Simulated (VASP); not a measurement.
# NiCl4 (Cmmm) in VASP: single point with PBE

Aim: the single point of NiCl4 with PBE.

Program: VASP 6.6.1. These are calculated values, not measurements. Logs are shortened: lines on timing, memory, paths and dates and some standing lists are left out, and cuts for length are marked.

### Step 1. The cell of the first run

The structure is orthorhombic, space group Cmmm (No. 65). The conventional cell has a = 7.937 Å, b = 8.334 Å, c = 3.563 Å, α = 90.00°, β = 90.00°, γ = 90.00°. Cl (site symmetry m2m) has 2 Ni at 2.38 Å and 5 Cl at 3.16 to 3.28 Å within 3.3 Å. Within 3.0 Å of Cl (site symmetry 2mm) lie 1 Ni at 2.26 Å. Within 3.0 Å of Ni (site symmetry mmm) lie 6 Cl at 2.26 to 2.38 Å.

### Step 2. Single point, PBE

Input file POSCAR:

```
NiCl4
1.0
    3.9683770000      4.1670710000      0.0000000000
    3.9683770000     -4.1670710000      0.0000000000
    0.0000000000      0.0000000000     -3.5634810000
Cl Ni
4 1
Direct
    0.1894000000      0.8106000000      0.5000000000
    0.8106000000      0.1894000000      0.5000000000
    0.2852000000      0.2852000000      0.0000000000
    0.7148000000      0.7148000000      0.0000000000
    0.0000000000      0.0000000000      0.0000000000
```

Input file INCAR.step1:

```
PREC = Accurate
ENCUT = 520
EDIFF = 1E-7
ISMEAR = -1
SIGMA = 0.1
LREAL = F
LASPH = T
NELM = 80
ALGO = Normal
ISIF = 2
LWAVE = F
LCHARG = T
LMAXMIX = 4
GGA = PE
NBANDS = 27
```

Input file KPOINTS.step1:

```
Automatic mesh
0
Gamma
  6 6 9
```

Input file INCAR.step2:

```
PREC = Accurate
ENCUT = 520
EDIFF = 1E-7
ISMEAR = -5
SIGMA = 0.1
LREAL = F
LASPH = T
NELM = 80
ALGO = Normal
ISIF = 2
LWAVE = F
LCHARG = F
LMAXMIX = 4
GGA = PE
LORBIT = 11
NBANDS = 27
NEDOS = 1001
ICHARG = 11
```

Input file KPOINTS.step2:

```
Automatic mesh
0
Gamma
  9 9 14
```

Potentials or basis: VASP PAW PBE potentials, release 64 (Cl, Ni).

Launch:

```sh
cat potpaw_PBE.64/Cl/POTCAR potpaw_PBE.64/Ni/POTCAR > POTCAR
cp INCAR.step1 INCAR
cp KPOINTS.step1 KPOINTS
mpirun -np 1 vasp_std > vasp.out
cp INCAR.step2 INCAR
cp KPOINTS.step2 KPOINTS
mpirun -np 1 vasp_std > vasp.out
```

OUTCAR:

```text
PREC = Accurate
   ENCUT = 520
   EDIFF = 1E-7
   ISMEAR = -5
   LREAL = F
   LASPH = T
   NELM = 80
   ISIF = 2
   GGA = PE
   LORBIT = 11
   ICHARG = 11

 ion  position               nearest neighbor table
   1  0.189  0.811  0.500-   5 2.38   5 2.38
   2  0.811  0.189  0.500-   5 2.38   5 2.38
   3  0.285  0.285  0.000-   5 2.26
   4  0.715  0.715  0.000-   5 2.26
   5  0.000  0.000  0.000-   3 2.26   4 2.26   1 2.38   2 2.38   1 2.38   2 2.38

  LATTYP: Found a base centered orthorhombic cell.
 ALAT       =     7.9367540000
 B/A-ratio  =     1.0500693357
 C/A-ratio  =     0.4489846857

  Lattice vectors:

 A1 = (   3.9683770000,   4.1670710000,   0.0000000000)
 A2 = (   3.9683770000,  -4.1670710000,   0.0000000000)
 A3 = (   0.0000000000,   0.0000000000,  -3.5634810000)

Analysis of symmetry for initial positions (statically):
=====================================================================
 Subroutine PRICEL returns:
 Original cell was already a primitive cell.

 Routine SETGRP: Setting up the symmetry group for a
 base centered orthorhombic supercell.

 Subroutine GETGRP returns: Found  8 space group operations
 (whereof  8 operations were pure point group operations)
 out of a pool of  8 trial point group operations.

The static configuration has the point symmetry D_2h.

Analysis of symmetry for dynamics (positions and initial velocities):
=====================================================================
 Subroutine PRICEL returns:
 Original cell was already a primitive cell.

 Routine SETGRP: Setting up the symmetry group for a
 base centered orthorhombic supercell.

 Subroutine GETGRP returns: Found  8 space group operations
 (whereof  8 operations were pure point group operations)
 out of a pool of  8 trial point group operations.

The dynamic configuration has the point symmetry D_2h.

 Subroutine INISYM returns: Found  8 space group operations
 (whereof  8 operations are pure point group operations),
 and found     1 'primitive' translations

----------------------------------------------------------------------------------------

                                     Primitive cell

  volume of cell :     117.8551

  direct lattice vectors                    reciprocal lattice vectors
     3.968377000  4.167071000  0.000000000     0.125996094  0.119988356  0.000000000
     3.968377000 -4.167071000  0.000000000     0.125996094 -0.119988356  0.000000000
     0.000000000  0.000000000 -3.563481000     0.000000000  0.000000000 -0.280624479

  length of vectors
     5.754345900  5.754345900  3.563481000     0.173989141  0.173989141  0.280624479

  position of ions in fractional coordinates (direct lattice)
     0.189400000  0.810600000  0.500000000
     0.810600000  0.189400000  0.500000000
     0.285200000  0.285200000  0.000000000
     0.714800000  0.714800000  0.000000000
     0.000000000  0.000000000  0.000000000

  ion indices of the primitive-cell ions
   primitive index   ion index
                 1           1
                 2           2
                 3           3
                 4           4
                 5           5

----------------------------------------------------------------------------------------

 KPOINTS: Automatic mesh

Automatic generation of k-mesh.
 Grid dimensions read from file:
 generate k-points for:    9    9   14

 Generating k-lattice:

  Cartesian coordinates                     Fractional coordinates (reciprocal lattice)
     0.013999566  0.013332040  0.000000000     0.111111111  0.000000000  0.000000000
     0.013999566 -0.013332040  0.000000000     0.000000000  0.111111111  0.000000000
     0.000000000  0.000000000 -0.020044606     0.000000000  0.000000000  0.071428571

  Length of vectors
     0.019332127  0.019332127  0.020044606

  Shift w.r.t. Gamma in fractional coordinates (k-lattice)
     0.000000000  0.000000000  0.000000000

 TETIRR: Found   1701 inequivalent tetrahedra from     6804

 Subroutine IBZKPT returns following result:
 ===========================================

 Found    200 irreducible k-points:

 Following reciprocal coordinates:
            Coordinates               Weight
  0.000000  0.000000  0.000000      1.000000
  0.111111  0.000000  0.000000      4.000000
  0.222222  0.000000  0.000000      4.000000
  0.333333  0.000000  0.000000      4.000000
  0.444444  0.000000  0.000000      4.000000
  0.111111  0.111111  0.000000      2.000000
[... 16 lines left out ...]
 -0.333333  0.333333  0.000000      2.000000
  0.444444  0.444444  0.000000      2.000000
 [... further k-points ...]
   k-points           NKPTS =    200   k-points in BZ     NKDIM =    200   number of bands    NBANDS=     27
   number of dos      NEDOS =   1001   number of ions     NIONS =      5
   total plane-waves  NPLWV =  64512
   dimension x,y,z NGX =    48 NGY =   48 NGZ =   28
   dimension x,y,z NGXF=    96 NGYF=   96 NGZF=   56
   ions per type =               4   1
   NGX,Y,Z   is equivalent  to a cutoff of  13.87, 13.87, 13.06 a.u.
   NGXF,Y,Z  is equivalent  to a cutoff of  27.73, 27.73, 26.13 a.u.
 SYSTEM =  unknown system
   PREC   = accura    normal or accurate (medium, high low for compatibility)
   ISTART =      0    job   : 0-new  1-cont  2-samecut
   ICHARG =     11    charge: 1-file 2-atom 10-const
   ISPIN  =      1    spin polarized calculation?
   LNONCOLLINEAR =      F non collinear calculations
   LSORBIT =      F    spin-orbit coupling
   LASPH  =      T    aspherical Exc in radial PAW
   ENCUT  =  520.0 eV  38.22 Ry    6.18 a.u.  10.70 10.70  6.63*2*pi/ulx,y,z
   NELM   =     80;   NELMIN=  2; NELMDL=  0     # of ELM steps
   EDIFF  = 0.1E-06   stopping-criterion for ELM
   LREAL  =      F    real-space projection
   EDIFFG = 0.1E-05   stopping-criterion for IOM
   NSW    =      0    number of steps for IOM
   IBRION =     -1    ionic relax: 0-MD 1-quasi-New 2-CG
   NFREE  =      0    steps in history (QN), initial steepest desc. (CG)
   ISIF   =      2    stress and relaxation
   ISYM   =      2    0-nonsym 1-usesym 2-fastsym
   POTIM  = 0.5000    time-step for ionic-motion
   TEBEG  =    0.0;   TEEND  =   0.0 temperature during run
   PSTRESS=    0.0 pullay stress
   NELECT =      38.0000    total number of electrons
   NUPDOWN=      -1.0000    fix difference up-down
   EMIN   =  10.00;   EMAX   =-10.00  energy-range for DOS
   EFERMI =   0.00;   METHOD = LEGACY
   ISMEAR =    -5;   SIGMA  =   0.10  broadening in eV -4-tet -1-fermi 0-gaus
   EFERMI_NEDOS =   21; number of points for ismear=-14 and -15
   IALGO  =     38    algorithm
   IMIX   =      4    mixing-type and parameters
     AMIX     =   0.40;   BMIX     =  1.00
     AMIX_MAG =   1.60;   BMIX_MAG =  1.00
  volume/ion in A,a.u.               =      23.57       159.07
  Fermi-wavevector in a.u.,A,eV,Ry     =   1.122587  2.121381 17.146078  1.260201
  Thomas-Fermi vector in A             =   2.259248
   LORBIT       =     11    0 simple, 1 ext, 2 COOP (PROOUT), +10 PAW based schemes
   GGA     = PE    functional components
   LHFCALC =     F    Hartree Fock is set to
   AEXX    =    0.0000 exact exchange contribution
   IVDW    =     0    specifies the selected vdW correction
   LEPSILON=     F    determine dielectric tensor
   LRPA    =     F    only Hartree local field effects (RPA)
 non-spin polarized calculation
 Fermi weights with tetrahedron method with Bloechl corrections
  energy-cutoff  :      520.00
  volume of cell :      117.86
 maximum number of plane-waves:      3201
 NGX is ok and might be reduce to    48

 number of electron      38.0000017 magnetization

 Free energy of the ion-electron system (eV)
  ---------------------------------------------------
  ext. energy  EPLUGINS =         0.00000000
  ---------------------------------------------------
  free energy    TOTEN  =       -13.87207897 eV

  energy without entropy =      -13.87207897  energy(sigma->0) =      -13.87207897

 E-fermi :   0.7049     XC(G=0):  -8.7085

 val. band max:        0.7156711920   @ k =   0.1111   0.1111   0.0000
 cond. band min:       0.6857912932   @ k =  -0.3333   0.1111   0.2143
 fundamental gap:     -0.0298798988
 Fermi energy:         0.7048911170

 k-point     1 :       0.0000    0.0000    0.0000
  band No.  band energies     occupation
      1     -14.2627      2.00000
      2     -13.4453      2.00000
      3     -12.6983      2.00000
      4     -12.6336      2.00000
      5      -4.1568      2.00000
      6      -2.9657      2.00000
[... 19 lines left out ...]
     26       9.9093      0.00000
     27      10.4863      0.00000

 k-point     2 :       0.1111    0.0000    0.0000
  band No.  band energies     occupation
      1     -14.2502      2.00000
      2     -13.4511      2.00000
      3     -12.7196      2.00000
      4     -12.6260      2.00000
      5      -4.1156      2.00000
      6      -2.9671      2.00000
[... 19 lines left out ...]
     26      10.1268      0.00000
     27      10.5342      0.00000

 k-point     3 :       0.2222    0.0000    0.0000
  band No.  band energies     occupation
      1     -14.2167      2.00000
      2     -13.4688      2.00000
      3     -12.7594      2.00000
      4     -12.6201      2.00000
      5      -4.0096      2.00000
      6      -2.9708      2.00000
[... 594 lines left out ...]
      1     -14.1027      2.00000
      2     -13.5093      2.00000
      3     -12.7713      2.00000
      4     -12.7442      2.00000
      5      -3.7072      2.00000
      6      -3.2390      2.00000
[... 19 lines left out ...]
     26      11.0571      0.00000
     27      11.1664      0.00000

 k-point    24 :       0.4444    0.4444    0.0000
  band No.  band energies     occupation
      1     -14.0554      2.00000
      2     -13.5061      2.00000
      3     -12.8541      2.00000
      4     -12.7392      2.00000
      5      -3.5786      2.00000
      6      -3.1981      2.00000
[... 19 lines left out ...]
     26      11.2232      0.00000
     27      11.3239      0.00000

 [... further k-points ...]
[... 5 lines left out ...]
  --------------------------------------------------------------------------------------
  -------------------------------------------------------------------------------------
  Total      -12.1260196     -9.0581832    -10.6980773      0.0000000      0.0000000      0.0000000
  in kB     -164.8468227   -123.1412099   -145.4347018      0.0000000      0.0000000      0.0000000
  external PRESSURE =    -144.4742448 kB  Pullay stress =       0.0000000 kB

 VOLUME and BASIS-vectors are now :
 -----------------------------------------------------------------------------
  energy-cutoff  :      520.00
  volume of cell :      117.86
      direct lattice vectors                 reciprocal lattice vectors
     3.968377000  4.167071000  0.000000000     0.125996094  0.119988356  0.000000000
     3.968377000 -4.167071000  0.000000000     0.125996094 -0.119988356  0.000000000
     0.000000000  0.000000000 -3.563481000     0.000000000  0.000000000 -0.280624479

 POSITION                                       TOTAL-FORCE (eV/Angst)
 -----------------------------------------------------------------------------------
      3.96838     -2.58858     -1.78174         0.000000     -0.876231      0.000000
      3.96838      2.58858     -1.78174         0.000000      0.876231      0.000000
      2.26356      0.00000      0.00000        -0.521605      0.000000     -0.000000
      5.67319      0.00000      0.00000         0.521605      0.000000      0.000000
      0.00000      0.00000      0.00000         0.000000      0.000000      0.000000
 -----------------------------------------------------------------------------------
    total drift:                               -0.000000     -0.000000      0.000000

  FREE ENERGIE OF THE ION-ELECTRON SYSTEM (eV)
  ---------------------------------------------------
  free  energy   TOTEN  =       -13.8720789667 eV

  energy  without entropy=      -13.8720789667  energy(sigma->0) =      -13.87207897

 total charge

# of ion       s       p       d       tot
------------------------------------------
    1        1.618   3.346   0.000   4.964
    2        1.618   3.346   0.000   4.964
    3        1.615   3.476   0.000   5.091
    4        1.615   3.476   0.000   5.091
    5        0.367   0.446   8.035   8.847
--------------------------------------------------
tot          6.831  14.091   8.035  28.957
```

Wall time 10 min (1 thread of Intel Xeon Platinum 8259CL at 2.50GHz (Skylake/Cascade Lake), shared host); peak memory 0.61 GiB.

Results:

| Property | Result |
| --- | --- |
| Valence electrons inside the program's atomic spheres | Cl 4.96, 5.09 (each value once); Ni 8.85 |

Levels at points of the mesh, in eV from the Fermi level:
```csv
k point,band 15,band 16,band 17,band 18,band 19,band 20,band 21,band 22,band 23,band 24
"(0.00, 0.00, 0.00)",-0.45,-0.33,-0.14,-0.01,0.05,0.36,0.59,5.94,7.26,8.05
"(0.00, 0.00, 0.50)",-1.71,-0.99,-0.88,-0.72,-0.59,0.11,0.16,7.16,9.79,10.38
```

Caveat: the run has no spin polarisation; semilocal functionals often make such compounds metallic where correlation or magnetic order opens a gap, which also shifts bond lengths; tetrahedron occupations give inexact forces and stress in metals.
